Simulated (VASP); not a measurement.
# GaBi2O3 (P6/mmm) in VASP: single point with PBE

Aim: the single point of GaBi2O3 with PBE.

Program: VASP 6.6.1. These are calculated values, not measurements. Logs are shortened: lines on timing, memory, paths and dates and some standing lists are left out, and cuts for length are marked.

### Step 1. The cell of the first run

The structure is hexagonal, space group P6/mmm (No. 191). Conventional cell: a = 6.290 Å, b = 6.290 Å, c = 3.233 Å, α = 90.00°, β = 90.00°, γ = 120.00°. Ga (site symmetry 6/mmm) has 2 Ga at 3.23 Å and 12 O at 3.54 Å and 6 Bi at 3.63 Å within 4.3 Å. Within 3.3 Å of Bi (site symmetry -6m2) lie 6 O at 2.43 Å and 2 Bi at 3.23 Å. Within 3.3 Å of O (site symmetry mmm) lie 4 Bi at 2.43 Å and 6 O at 3.14 to 3.23 Å.

The cell was generated, and may not be a known phase.

### Step 2. Single point, PBE

INCAR reads:

```
SYSTEM = GaBi2O3
ALGO     = Normal         ! electronic algorithm
EDIFF    = 1E-6           ! SCF threshold, eV
ENCUT    = 600            ! plane-wave cutoff, eV
GGA      = PE             ! functional
GGA_COMPAT= .False.      
ISIF     = 2              ! what is computed and relaxed
ISMEAR   = 0              ! smearing method
LASPH    = .True.         ! aspherical terms in the spheres
LCHARG   = .True.         ! write CHGCAR
LELF     = .True.         ! ELF
LREAL    = .False.        ! projectors in reciprocal space
LVHAR    = .True.       
LWAVE    = .False.        ! write WAVECAR
NBANDS   = 40             ! bands
NELM     = 120            ! most SCF steps
PREC     = Accurate       ! precision mode
SIGMA    = 0.2            ! smearing width, eV
```

KPOINTS reads:

```
k-points
0
Gamma
  4 4 4
  0 0 0
```

POSCAR reads:

```
GaBi2O3
1.0
    6.2896576918      0.0000000034      0.0000000000
   -3.1448288489      5.4470033405      0.0000000000
    0.0000000000      0.0000000000      3.2330468671
Ga Bi O
1 2 3
Direct
    0.0000000000      0.0000000000      0.0000000000
    0.3333333333      0.6666666667      0.0000000000
    0.6666666667      0.3333333333      0.0000000000
    0.5000000000      0.0000000000      0.5000000000
    0.5000000000      0.5000000000      0.5000000000
    0.0000000000      0.5000000000      0.5000000000
```

Potentials or basis: VASP PAW PBE potentials, release 64 (Ga_d, Bi_d, O).

Started as:

```sh
$ cat potpaw_PBE.64/Ga_d/POTCAR potpaw_PBE.64/Bi_d/POTCAR potpaw_PBE.64/O/POTCAR > POTCAR
$ mpirun -np 1 vasp_std > vasp.out
```

OUTCAR:

```text
SYSTEM = GaBi2O3
   EDIFF = 1E-6
   ENCUT = 600
   GGA = PE
   ISIF = 2
   ISMEAR = 0
   LASPH = .True.
   LREAL = .False.
   NELM = 120
   PREC = Accurate

 ion  position               nearest neighbor table
   1  0.000  0.000  0.000-
   2  0.333  0.667  0.000-   6 2.43   6 2.43   4 2.43   4 2.43   5 2.43   5 2.43   3 3.63   3 3.63
                             3 3.63
   3  0.667  0.333  0.000-   6 2.43   6 2.43   4 2.43   4 2.43   5 2.43   5 2.43   2 3.63   2 3.63
                             2 3.63
   4  0.500  0.000  0.500-   2 2.43   3 2.43   2 2.43   3 2.43
   5  0.500  0.500  0.500-   2 2.43   3 2.43   2 2.43   3 2.43
   6  0.000  0.500  0.500-   2 2.43   3 2.43   2 2.43   3 2.43

  LATTYP: Found a hexagonal cell.
 ALAT       =     6.2896576918
 C/A-ratio  =     0.5140258859

  Lattice vectors:

 A1 = (   6.2896576918,   0.0000000034,   0.0000000000)
 A2 = (  -3.1448288489,   5.4470033405,   0.0000000000)
 A3 = (   0.0000000000,   0.0000000000,   3.2330468671)

Analysis of symmetry for initial positions (statically):
=====================================================================
 Subroutine PRICEL returns:
 Original cell was already a primitive cell.

 Routine SETGRP: Setting up the symmetry group for a
 hexagonal supercell.

 Subroutine GETGRP returns: Found 24 space group operations
 (whereof 24 operations were pure point group operations)
 out of a pool of 24 trial point group operations.

The static configuration has the point symmetry D_6h.

Analysis of symmetry for dynamics (positions and initial velocities):
=====================================================================
 Subroutine PRICEL returns:
 Original cell was already a primitive cell.

 Routine SETGRP: Setting up the symmetry group for a
 hexagonal supercell.

 Subroutine GETGRP returns: Found 24 space group operations
 (whereof 24 operations were pure point group operations)
 out of a pool of 24 trial point group operations.

The dynamic configuration has the point symmetry D_6h.

 Subroutine INISYM returns: Found 24 space group operations
 (whereof 24 operations are pure point group operations),
 and found     1 'primitive' translations

----------------------------------------------------------------------------------------
[... 87 lines left out ...]
   NELM   =    120;   NELMIN=  2; NELMDL= -5     # of ELM steps
   EDIFF  = 0.1E-05   stopping-criterion for ELM
   LREAL  =      F    real-space projection
   EDIFFG = 0.1E-04   stopping-criterion for IOM
   NSW    =      0    number of steps for IOM
   IBRION =     -1    ionic relax: 0-MD 1-quasi-New 2-CG
   NFREE  =      0    steps in history (QN), initial steepest desc. (CG)
   ISIF   =      2    stress and relaxation
   ISYM   =      2    0-nonsym 1-usesym 2-fastsym
   POTIM  = 0.5000    time-step for ionic-motion
   TEBEG  =    0.0;   TEEND  =   0.0 temperature during run
   PSTRESS=    0.0 pullay stress
   NELECT =      61.0000    total number of electrons
   NUPDOWN=      -1.0000    fix difference up-down
   EMIN   =  10.00;   EMAX   =-10.00  energy-range for DOS
   EFERMI =   0.00;   METHOD = LEGACY
   ISMEAR =     0;   SIGMA  =   0.20  broadening in eV -4-tet -1-fermi 0-gaus
   EFERMI_NEDOS =   21; number of points for ismear=-14 and -15
   IALGO  =     38    algorithm
   IMIX   =      4    mixing-type and parameters
     AMIX     =   0.40;   BMIX     =  1.00
     AMIX_MAG =   1.60;   BMIX_MAG =  1.00
  volume/ion in A,a.u.               =      18.46       124.58
  Fermi-wavevector in a.u.,A,eV,Ry     =   1.341897  2.535818 24.499846  1.800688
  Thomas-Fermi vector in A             =   2.470094
   LORBIT       =      0    0 simple, 1 ext, 2 COOP (PROOUT), +10 PAW based schemes
   GGA     = PE    functional components
   LHFCALC =     F    Hartree Fock is set to
   AEXX    =    0.0000 exact exchange contribution
   IVDW    =     0    specifies the selected vdW correction
   LEPSILON=     F    determine dielectric tensor
   LRPA    =     F    only Hartree local field effects (RPA)
 non-spin polarized calculation
 Gauss-broadening in eV      SIGMA  =   0.20
  energy-cutoff  :      600.00
  volume of cell :      110.76
 maximum number of plane-waves:      3718
   NGX = 25   NGY = 25   NGZ = 13

 number of electron      61.0000009 magnetization

 Free energy of the ion-electron system (eV)
  ---------------------------------------------------
  ext. energy  EPLUGINS =         0.00000000
  ---------------------------------------------------
  free energy    TOTEN  =       -29.32187044 eV

  energy without entropy =      -29.28398574  energy(sigma->0) =      -29.30292809

 E-fermi :   6.2945     XC(G=0): -10.1730

 val. band max:        6.1956289892   @ k =   0.0000   0.0000   0.5000
 cond. band min:       6.3266701206   @ k =   0.2500  -0.0000   0.5000
 fundamental gap:      0.1310411313
 Fermi energy:         6.2944744573

 k-point     1 :       0.0000    0.0000    0.0000
  band No.  band energies     occupation
      1     -17.6463      2.00000
      2     -17.6056      2.00000
      3     -17.5146      2.00000
      4     -17.5146      2.00000
      5     -17.4308      2.00000
      6     -17.4308      2.00000
[... 505 lines left out ...]
     39      11.8074      0.00000
     40      13.1321      0.00000

------------------------ aborting loop because EDIFF is reached ----------------------------------------

  FORCE on cell =-STRESS in cart. coord.  units (eV):
  Direction    XX          YY          ZZ          XY          YZ          ZX
  --------------------------------------------------------------------------------------
  -------------------------------------------------------------------------------------
  Total        0.3699731      0.3699731      0.1443742     -0.0000000     -0.0000000     -0.0000000
  in kB        5.3516060      5.3516060      2.0883506     -0.0000000     -0.0000000     -0.0000000
  external PRESSURE =       4.2638542 kB  Pullay stress =       0.0000000 kB

 VOLUME and BASIS-vectors are now :
 -----------------------------------------------------------------------------
  energy-cutoff  :      600.00
  volume of cell :      110.76
      direct lattice vectors                 reciprocal lattice vectors
     6.289657692  0.000000003  0.000000000     0.158991164  0.091793592  0.000000000
    -3.144828849  5.447003341  0.000000000    -0.000000000  0.183587183  0.000000000
     0.000000000  0.000000000  3.233046867     0.000000000  0.000000000  0.309305754

 POSITION                                       TOTAL-FORCE (eV/Angst)
 -----------------------------------------------------------------------------------
      0.00000      0.00000      0.00000         0.000000      0.000000      0.000000
     -0.00000      3.63134      0.00000        -0.000000      0.000000      0.000000
      3.14483      1.81567      0.00000         0.000000     -0.000000     -0.000000
      3.14483      0.00000      1.61652         0.000000      0.000000      0.000000
      1.57241      2.72350      1.61652         0.000000      0.000000      0.000000
     -1.57241      2.72350      1.61652         0.000000      0.000000      0.000000
 -----------------------------------------------------------------------------------
    total drift:                                0.000000     -0.000000     -0.000000

  FREE ENERGIE OF THE ION-ELECTRON SYSTEM (eV)
  ---------------------------------------------------
  free  energy   TOTEN  =       -29.3218704393 eV

  energy  without entropy=      -29.2839857362  energy(sigma->0) =      -29.30292809
```

stdout:

```text
POSCAR found type information on POSCAR GaBiO
 POSCAR found :  3 types and       6 ions
 scaLAPACK will be used
 LDA part: xc-table for (Slater+PW92), standard interpolation
 POSCAR, INCAR and KPOINTS ok, starting setup
 FFT: planning ... GRIDC
 FFT: planning ... GRID_SOFT
 FFT: planning ... GRID
 WAVECAR not read
 entering main loop
```

Wall time 57 s (1 thread of Intel Xeon 8481C, shared host); peak memory 0.28 GiB.

Results:

| Quantity | Value |
| --- | --- |
| Free energy | -29.3219 eV |
| Pressure | 0.4 GPa |
| Band gap on the k mesh | zero (an odd number of electrons rules out a gap without spin polarisation) |

Levels at points of the mesh, in eV from the Fermi level:
```tsv
k point	band 29	band 30	band 31	band 32	band 33	band 34
(0.00, 0.00, 0.00)	-2.62	-0.69	-0.23	-0.23	1.15	1.15
(0.50, 0.00, 0.00)	-2.85	-2.01	-0.18	0.41	2.40	3.05
(0.00, 0.00, 0.50)	-2.33	-1.10	-0.75	-0.44	-0.44	-0.10
(0.50, 0.00, 0.50)	-2.72	-2.60	-0.16	0.92	1.76	1.94
```

Caveat: the k points lie up to 0.49 Å⁻¹ apart, too coarse for converged energies and pressures of a metal; spin-orbit coupling is left out, which moves the levels of the heavy elements; an odd number of electrons without spin polarisation forces a metal; a magnetic or distorted state may lie lower.

The gap in the log of VASP goes by the Fermi energy; the results here count the filled bands.